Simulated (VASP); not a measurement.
# Si3IrRu (Pm-3m) in VASP: further runs

Si3IrRu is run at these levels: PBE; tasks: single point.

All numbers are computed with VASP 6.6.1; they aren't measurements. Logs are shortened: lines on timing, memory, paths and dates and some standing lists are left out, and cuts for length are marked.

## Step 1: The cell of the first run

It takes space group Pm-3m (No. 221, cubic). Conventional cell: a = 4.495 Å, b = 4.495 Å, c = 4.495 Å, α = 90.00°, β = 90.00°, γ = 90.00°. Within 3.0 Å of Si (site symmetry 4/mmm) lie 2 Ru at 2.25 Å. Ru (site symmetry m-3m) has 6 Si at 2.25 Å within 3.0 Å. Ir (site symmetry m-3m) has 12 Si at 3.18 Å and 8 Ru at 3.89 Å within 4.2 Å.

## Step 2: Single point, PBE

Contents of INCAR:

```
ALGO = Normal ; EDIFF = 1E-6
ENCUT = 500 ; GGA = PE
GGA_COMPAT = False ; ISIF = 2
ISMEAR = 0 ; LASPH = True
LCHARG = True ; LELF = True
LREAL = False ; LVHAR = True
LWAVE = False ; NBANDS = 26
NELM = 120 ; PREC = Accurate
SIGMA = 0.2
```

Contents of KPOINTS:

```
k-points
0
Gamma
  4 4 4
```

Contents of POSCAR:

```
Si3IrRu
1.0
    4.4948957493      0.0000000000      0.0000000000
    0.0000000000      4.4948957493      0.0000000000
    0.0000000000      0.0000000000      4.4948957493
Si Ru Ir
3 1 1
Direct
    0.5000000000      0.0000000000      0.0000000000
    0.0000000000      0.5000000000      0.0000000000
    0.0000000000      0.0000000000      0.5000000000
    0.0000000000      0.0000000000      0.0000000000
    0.5000000000      0.5000000000      0.5000000000
```

Potentials or basis: VASP PAW PBE potentials, release 64 (Si, Ru_pv, Ir).

Command:

```sh
$ cat potpaw_PBE.64/Si/POTCAR potpaw_PBE.64/Ru_pv/POTCAR potpaw_PBE.64/Ir/POTCAR > POTCAR
$ mpirun -np 1 vasp_std > vasp.out
```

OUTCAR:

```text
EDIFF = 1E-6
   ENCUT = 500
   GGA = PE
   ISIF = 2
   ISMEAR = 0
   LASPH = True
   LREAL = False
   NELM = 120
   PREC = Accurate

 ion  position               nearest neighbor table
   1  0.500  0.000  0.000-   4 2.25   4 2.25   5 3.18   5 3.18   5 3.18   5 3.18
   2  0.000  0.500  0.000-   4 2.25   4 2.25   5 3.18   5 3.18   5 3.18   5 3.18
   3  0.000  0.000  0.500-   4 2.25   4 2.25   5 3.18   5 3.18   5 3.18   5 3.18
   4  0.000  0.000  0.000-   1 2.25   2 2.25   3 2.25   3 2.25   2 2.25   1 2.25
   5  0.500  0.500  0.500-   1 3.18   2 3.18   3 3.18   1 3.18   2 3.18   1 3.18   3 3.18   1 3.18
                             2 3.18   3 3.18   2 3.18   3 3.18

  LATTYP: Found a simple cubic cell.
 ALAT       =     4.4948957493

  Lattice vectors:

 A1 = (   4.4948957493,   0.0000000000,   0.0000000000)
 A2 = (   0.0000000000,   4.4948957493,   0.0000000000)
 A3 = (   0.0000000000,   0.0000000000,   4.4948957493)

Analysis of symmetry for initial positions (statically):
=====================================================================
 Subroutine PRICEL returns:
 Original cell was already a primitive cell.

 Routine SETGRP: Setting up the symmetry group for a
 simple cubic supercell.

 Subroutine GETGRP returns: Found 48 space group operations
 (whereof 48 operations were pure point group operations)
 out of a pool of 48 trial point group operations.

The static configuration has the point symmetry O_h .

Analysis of symmetry for dynamics (positions and initial velocities):
=====================================================================
 Subroutine PRICEL returns:
 Original cell was already a primitive cell.

 Routine SETGRP: Setting up the symmetry group for a
 simple cubic supercell.

 Subroutine GETGRP returns: Found 48 space group operations
 (whereof 48 operations were pure point group operations)
 out of a pool of 48 trial point group operations.

The dynamic configuration has the point symmetry O_h .

 Subroutine INISYM returns: Found 48 space group operations
 (whereof 48 operations are pure point group operations),
 and found     1 'primitive' translations

----------------------------------------------------------------------------------------

                                     Primitive cell

  volume of cell :      90.8153

  direct lattice vectors                    reciprocal lattice vectors
     4.494895749  0.000000000  0.000000000     0.222474570  0.000000000  0.000000000
     0.000000000  4.494895749  0.000000000     0.000000000  0.222474570  0.000000000
     0.000000000  0.000000000  4.494895749     0.000000000  0.000000000  0.222474570

  length of vectors
     4.494895749  4.494895749  4.494895749     0.222474570  0.222474570  0.222474570

  position of ions in fractional coordinates (direct lattice)
     0.500000000  0.000000000  0.000000000
     0.000000000  0.500000000  0.000000000
     0.000000000  0.000000000  0.500000000
     0.000000000  0.000000000  0.000000000
     0.500000000  0.500000000  0.500000000

  ion indices of the primitive-cell ions
   primitive index   ion index
                 1           1
                 2           2
                 3           3
                 4           4
                 5           5

----------------------------------------------------------------------------------------

 KPOINTS: k-points

Automatic generation of k-mesh.
 Grid dimensions read from file:
 generate k-points for:    4    4    4

 Generating k-lattice:

  Cartesian coordinates                     Fractional coordinates (reciprocal lattice)
     0.055618643  0.000000000  0.000000000     0.250000000  0.000000000  0.000000000
     0.000000000  0.055618643  0.000000000     0.000000000  0.250000000  0.000000000
     0.000000000  0.000000000  0.055618643     0.000000000  0.000000000  0.250000000

  Length of vectors
     0.055618643  0.055618643  0.055618643

  Shift w.r.t. Gamma in fractional coordinates (k-lattice)
     0.000000000  0.000000000  0.000000000

 Subroutine IBZKPT returns following result:
 ===========================================

 Found     10 irreducible k-points:

 Following reciprocal coordinates:
            Coordinates               Weight
  0.000000  0.000000  0.000000      1.000000
  0.250000  0.000000  0.000000      6.000000
  0.500000  0.000000  0.000000      3.000000
  0.250000  0.250000  0.000000     12.000000
  0.500000  0.250000  0.000000     12.000000
  0.500000  0.500000  0.000000      3.000000
  0.250000  0.250000  0.250000      8.000000
  0.500000  0.250000  0.250000     12.000000
  0.500000  0.500000  0.250000      6.000000
  0.500000  0.500000  0.500000      1.000000
   k-points           NKPTS =     10   k-points in BZ     NKDIM =     10   number of bands    NBANDS=     26
   number of dos      NEDOS =    301   number of ions     NIONS =      5
   total plane-waves  NPLWV =  46656
   dimension x,y,z NGX =    36 NGY =   36 NGZ =   36
   dimension x,y,z NGXF=    72 NGYF=   72 NGZF=   72
   ions per type =               3   1   1
   NGX,Y,Z   is equivalent  to a cutoff of  13.31, 13.31, 13.31 a.u.
   NGXF,Y,Z  is equivalent  to a cutoff of  26.63, 26.63, 26.63 a.u.
 SYSTEM =  unknown system
   PREC   = accura    normal or accurate (medium, high low for compatibility)
   ISTART =      0    job   : 0-new  1-cont  2-samecut
   ICHARG =      2    charge: 1-file 2-atom 10-const
   ISPIN  =      1    spin polarized calculation?
   LNONCOLLINEAR =      F non collinear calculations
   LSORBIT =      F    spin-orbit coupling
   LASPH  =      T    aspherical Exc in radial PAW
   ENCUT  =  500.0 eV  36.75 Ry    6.06 a.u.   8.20  8.20  8.20*2*pi/ulx,y,z
   NELM   =    120;   NELMIN=  2; NELMDL= -5     # of ELM steps
   EDIFF  = 0.1E-05   stopping-criterion for ELM
   LREAL  =      F    real-space projection
   EDIFFG = 0.1E-04   stopping-criterion for IOM
   NSW    =      0    number of steps for IOM
   IBRION =     -1    ionic relax: 0-MD 1-quasi-New 2-CG
   NFREE  =      0    steps in history (QN), initial steepest desc. (CG)
   ISIF   =      2    stress and relaxation
   ISYM   =      2    0-nonsym 1-usesym 2-fastsym
   POTIM  = 0.5000    time-step for ionic-motion
   TEBEG  =    0.0;   TEEND  =   0.0 temperature during run
   PSTRESS=    0.0 pullay stress
   NELECT =      35.0000    total number of electrons
   NUPDOWN=      -1.0000    fix difference up-down
   EMIN   =  10.00;   EMAX   =-10.00  energy-range for DOS
   EFERMI =   0.00;   METHOD = LEGACY
   ISMEAR =     0;   SIGMA  =   0.20  broadening in eV -4-tet -1-fermi 0-gaus
   EFERMI_NEDOS =   21; number of points for ismear=-14 and -15
   IALGO  =     38    algorithm
   IMIX   =      4    mixing-type and parameters
     AMIX     =   0.40;   BMIX     =  1.00
     AMIX_MAG =   1.60;   BMIX_MAG =  1.00
  volume/ion in A,a.u.               =      18.16       122.57
  Fermi-wavevector in a.u.,A,eV,Ry     =   1.191364  2.251352 19.311412  1.419349
  Thomas-Fermi vector in A             =   2.327428
   LORBIT       =      0    0 simple, 1 ext, 2 COOP (PROOUT), +10 PAW based schemes
   GGA     = PE    functional components
   LHFCALC =     F    Hartree Fock is set to
   AEXX    =    0.0000 exact exchange contribution
   IVDW    =     0    specifies the selected vdW correction
   LEPSILON=     F    determine dielectric tensor
   LRPA    =     F    only Hartree local field effects (RPA)
 non-spin polarized calculation
 Gauss-broadening in eV      SIGMA  =   0.20
  energy-cutoff  :      500.00
  volume of cell :       90.82
 maximum number of plane-waves:      2325
 NGX is ok and might be reduce to    36
   NGX = 17   NGY = 17   NGZ = 17

 number of electron      34.9999996 magnetization

 Free energy of the ion-electron system (eV)
  ---------------------------------------------------
  ext. energy  EPLUGINS =         0.00000000
  ---------------------------------------------------
  free energy    TOTEN  =       -30.32359042 eV

  energy without entropy =      -30.23754445  energy(sigma->0) =      -30.28056743

 E-fermi :   7.1291     XC(G=0): -10.9301

 val. band max:        7.1155016159   @ k =   0.5000   0.5000   0.2500
 cond. band min:       7.2619473230   @ k =   0.2500   0.0000   0.0000
 fundamental gap:      0.1464457071
 Fermi energy:         7.1290669756

 k-point     1 :       0.0000    0.0000    0.0000
  band No.  band energies     occupation
      1     -35.7005      2.00000
      2     -35.7005      2.00000
      3     -35.7005      2.00000
      4      -3.8679      2.00000
      5      -0.4701      2.00000
      6      -0.4701      2.00000
[... 18 lines left out ...]
     25      10.7148      0.00000
     26      10.7148      0.00000

 k-point     2 :       0.2500    0.0000    0.0000
  band No.  band energies     occupation
      1     -35.7034      2.00000
      2     -35.7004      2.00000
      3     -35.7004      2.00000
      4      -3.4393      2.00000
      5      -0.6382      2.00000
      6      -0.3598      2.00000
[... 18 lines left out ...]
     25      10.4873      0.00000
     26      10.7013      0.00000

 k-point     3 :       0.5000    0.0000    0.0000
  band No.  band energies     occupation
      1     -35.7063      2.00000
      2     -35.7004      2.00000
      3     -35.7004      2.00000
      4      -2.7193      2.00000
      5      -1.2790      2.00000
      6      -0.2384      2.00000
[... 18 lines left out ...]
     25      10.9808      0.00000
     26      12.3366      0.00000

 k-point     4 :       0.2500    0.2500    0.0000
  band No.  band energies     occupation
      1     -35.7034      2.00000
      2     -35.7034      2.00000
      3     -35.7004      2.00000
      4      -3.0136      2.00000
      5      -0.4665      2.00000
      6      -0.4364      2.00000
[... 18 lines left out ...]
     25      10.9955      0.00000
     26      12.0170      0.00000

 k-point     5 :       0.5000    0.2500    0.0000
  band No.  band energies     occupation
      1     -35.7063      2.00000
      2     -35.7034      2.00000
      3     -35.7004      2.00000
      4      -2.3066      2.00000
      5      -0.9502      2.00000
      6      -0.2624      2.00000
[... 18 lines left out ...]
     25      11.8411      0.00000
     26      12.1545      0.00000

 k-point     6 :       0.5000    0.5000    0.0000
  band No.  band energies     occupation
      1     -35.7063      2.00000
      2     -35.7063      2.00000
      3     -35.7004      2.00000
      4      -1.6987      2.00000
      5      -0.4121      2.00000
      6      -0.4121      2.00000
[... 18 lines left out ...]
     25      12.2312      0.00000
     26      12.5775      0.00000

 k-point     7 :       0.2500    0.2500    0.2500
  band No.  band energies     occupation
      1     -35.7034      2.00000
      2     -35.7034      2.00000
      3     -35.7034      2.00000
      4      -2.5793      2.00000
      5      -0.3458      2.00000
      6      -0.3458      2.00000
[... 18 lines left out ...]
     25      12.1445      0.00000
     26      12.8097      0.00000

 k-point     8 :       0.5000    0.2500    0.2500
  band No.  band energies     occupation
      1     -35.7063      2.00000
      2     -35.7034      2.00000
      3     -35.7033      2.00000
      4      -1.8491      2.00000
      5      -0.6745      2.00000
      6      -0.2029      2.00000
[... 18 lines left out ...]
     25      12.8975      0.00000
     26      13.0341      0.00000

 k-point     9 :       0.5000    0.5000    0.2500
  band No.  band energies     occupation
      1     -35.7063      2.00000
      2     -35.7063      2.00000
      3     -35.7033      2.00000
      4      -1.1279      2.00000
      5      -0.2645      2.00000
      6      -0.2645      2.00000
[... 18 lines left out ...]
     25      12.9899      0.00000
     26      15.3556      0.00000

 k-point    10 :       0.5000    0.5000    0.5000
  band No.  band energies     occupation
      1     -35.7063      2.00000
      2     -35.7063      2.00000
      3     -35.7063      2.00000
      4      -0.0682      2.00000
      5      -0.0682      2.00000
      6      -0.0682      2.00000
[... 18 lines left out ...]
     25      15.8856      0.00000
     26      15.8866      0.00000

------------------------ aborting loop because EDIFF is reached ----------------------------------------

  FORCE on cell =-STRESS in cart. coord.  units (eV):
  Direction    XX          YY          ZZ          XY          YZ          ZX
  --------------------------------------------------------------------------------------
  -------------------------------------------------------------------------------------
  Total        0.3488898      0.3488898      0.3488898     -0.0000000      0.0000000     -0.0000000
  in kB        6.1551689      6.1551689      6.1551689     -0.0000000      0.0000000     -0.0000000
  external PRESSURE =       6.1551689 kB  Pullay stress =       0.0000000 kB

 VOLUME and BASIS-vectors are now :
 -----------------------------------------------------------------------------
  energy-cutoff  :      500.00
  volume of cell :       90.82
      direct lattice vectors                 reciprocal lattice vectors
     4.494895749  0.000000000  0.000000000     0.222474570  0.000000000  0.000000000
     0.000000000  4.494895749  0.000000000     0.000000000  0.222474570  0.000000000
     0.000000000  0.000000000  4.494895749     0.000000000  0.000000000  0.222474570

 POSITION                                       TOTAL-FORCE (eV/Angst)
 -----------------------------------------------------------------------------------
      2.24745      0.00000      0.00000         0.000000      0.000000      0.000000
      0.00000      2.24745      0.00000         0.000000      0.000000      0.000000
      0.00000      0.00000      2.24745         0.000000      0.000000      0.000000
      0.00000      0.00000      0.00000         0.000000      0.000000      0.000000
      2.24745      2.24745      2.24745         0.000000      0.000000      0.000000
 -----------------------------------------------------------------------------------
    total drift:                                0.000000      0.000000      0.000000

  FREE ENERGIE OF THE ION-ELECTRON SYSTEM (eV)
  ---------------------------------------------------
  free  energy   TOTEN  =       -30.3235904166 eV

  energy  without entropy=      -30.2375444487  energy(sigma->0) =      -30.28056743
```

It took 28 s on 1 thread of Intel Xeon 6975P-C (Granite Rapids), shared host; peak memory 0.21 GiB.

Results:

| Item | Value |
| --- | --- |
| Free energy | -30.3236 eV |
| Pressure | 0.6 GPa |

Caveat: spin-orbit coupling is left out, which moves the levels of the heavy elements.

## Step 3: Single point, PBE

Contents of INCAR:

```
PREC = Accurate ; ENCUT = 500
EDIFF = 1E-6 ; ISMEAR = 0
SIGMA = 0.2 ; LREAL = False
LASPH = True ; NELM = 120
ALGO = Normal ; ISIF = 2
LWAVE = False ; LCHARG = False
GGA = PE ; NBANDS = 26
GGA_COMPAT = False
```

Contents of KPOINTS:

```
regular mesh
0
Gamma
  4 4 4
```

Contents of POSCAR:

```
Si3IrRu
1.0
    4.4967659325      0.0000000000      0.0000000000
    0.0000000000      4.4967659325      0.0000000000
    0.0000000000      0.0000000000      4.4967659325
Si Ru Ir
3 1 1
Direct
    0.5000000000      0.5000000000      0.0000000000
    0.0000000000      0.5000000000      0.5000000000
    0.5000000000      0.0000000000      0.5000000000
    0.5000000000      0.5000000000      0.5000000000
    0.0000000000      0.0000000000      0.0000000000
```

Potentials or basis: VASP PAW PBE potentials, release 64 (Si, Ru_pv, Ir).

Command:

```sh
$ cat potpaw_PBE.64/Si/POTCAR potpaw_PBE.64/Ru_pv/POTCAR potpaw_PBE.64/Ir/POTCAR > POTCAR
$ mpirun -np 1 vasp_std > vasp.out
```

Run time: 29 s. Hardware: 1 thread of Intel Xeon 6975P-C (Granite Rapids), shared host; peak memory 0.21 GiB.

It converged, with:

| Item | Value |
| --- | --- |
| Free energy | -30.3240 eV |
| Pressure | 0.5 GPa |

Levels at points of the mesh, in eV from the Fermi level:
```
           k point  band 15  band 16  band 17  band 18  band 19  band 20  band 21  band 22
(0.00, 0.00, 0.00)    -0.69    -0.69    -0.69    -0.24     1.70     1.70     1.70     1.93
(0.50, 0.00, 0.00)    -0.93    -0.24     0.51     0.51     1.25     2.17     2.21     2.21
(0.50, 0.50, 0.00)    -0.64    -0.63    -0.47    -0.44     0.15     0.15     3.20     3.95
(0.50, 0.50, 0.50)    -0.53    -0.06    -0.06    -0.06     0.53     0.53     0.53     5.00
```

Caveat: spin-orbit coupling is left out, which moves the levels of the heavy elements.

[end of part 1 of 2]
